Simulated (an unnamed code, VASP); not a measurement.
## SnSe in VASP and in the unnamed code

Contents of INCAR:

```
SYSTEM = SnSe
PREC = Accurate
ENCUT = 520
EDIFF = 1E-7
ISMEAR = -1
SIGMA = 0.02
LREAL = .False.
LASPH = .True.
NELM = 150
ALGO = Normal
ISIF = 2
LWAVE = .False.
LCHARG = .False.
LNONCOLLINEAR = .True.
MAGMOM = 0 0 0 0 0 0 0 0 0 0 0 0
LORBIT = 11
LSORBIT = .True.
GGA_COMPAT = .False.
LORBMOM = .True.
GGA = PE
NBANDS = 54
```

File KPOINTS:

```
Automatic mesh
0
Gamma
  6 6 4
  0 0 0
```

File POSCAR:

```
SnSe
1.0
    5.0644547293      0.0000000000      0.0000000000
   -2.5322273646      4.3859464519      0.0000000000
    0.0000000000      0.0000000000      6.0733871319
Sn Se
2 2
Direct
    0.3333333333      0.6666666667      0.2500000000
    0.6666666667      0.3333333333      0.7500000000
    0.6666666667      0.3333333333      0.2500000000
    0.3333333333      0.6666666667      0.7500000000
```

Input for the unnamed code:

```yaml
crystal:
  lattice:
    - [5.0644547293, 0.0, 0.0]
    - [-2.5322273646, 4.3859464519, 0.0]
    - [0.0, 0.0, 6.0733871319]
  atoms:
    - { symbol: Sn, position: [0.3333333333, 0.6666666667, 0.25] }
    - { symbol: Sn, position: [0.6666666667, 0.3333333333, 0.75] }
    - { symbol: Se, position: [0.6666666667, 0.3333333333, 0.25] }
    - { symbol: Se, position: [0.3333333333, 0.6666666667, 0.75] }
kpoints:
  mp_grid: { grid: [6, 6, 4] }
  band_path:
    path:
      - [0.0, 0.0, 0.0]
      - [0.5, 0.0, 0.0]
      - [0.3333333333, 0.3333333333, 0.0]
      - [0.0, 0.0, 0.5]
      - [0.5, 0.0, 0.5]
      - [0.3333333333, 0.3333333333, 0.5]
    npoints: 1
hamiltonian:
  xc: pbe
scf:
  occupations: { method: fermi_dirac, width: 0.02 }
  n_extra_bands: 10
magnetization:
  noncollinear: true
  spin_orbit: true
output:
  forces: true
  stress: true
  eigenvalues: true
```

Alike in both runs: task single point; functional PBE; k mesh 6 × 6 × 4; occupations fermi-dirac, width 0.02 eV; non-collinear spin, spin-orbit coupling.

|  | VASP | unnamed code |
| --- | --- | --- |
| version | VASP 6.6.1 | unnamed code |
| potentials or method | VASP PAW PBE potentials, release 64 (Sn_d, Se) | plane waves, PAW |
| plane-wave cutoff (eV) | 520 | 420 |
| valence electrons in the cell | 40 | 60 |

|  | VASP | unnamed code | unnamed code less VASP |
| --- | --- | --- | --- |
| pressure (GPa) | 0.9 | 0.9 | -0.01 |
| traceless stress, the component that is largest in VASP (GPa) | 0.12 | 0.12 | +0.003 |

With one functional, cell and mesh, what is left measures potentials, basis and numerics. VASP's potentials hold 40 valence electrons a cell and the unnamed code's 60, so a difference there can come from the potentials and not from the codes.

Cost of the runs:

|  | VASP | unnamed code |
| --- | --- | --- |
| wall time | not given | 25 s |
| run on | 1 core | 2 threads |
| processor | Intel Xeon 8259CL | Intel Xeon at 2.7 GHz |
| launch command | `mpirun -np 1 vasp_ncl > vasp.out` | `dft run input.yaml --threads 2 --pin off --max-ram 2211MiB --backend cpu --events-out ev --progress --plain --runs-dir out` |

Each time is that of a single run on a shared host, so it is rough. A run may also have computed things that aren't shown. The unnamed code was a development build. These times show the scale of the cost.
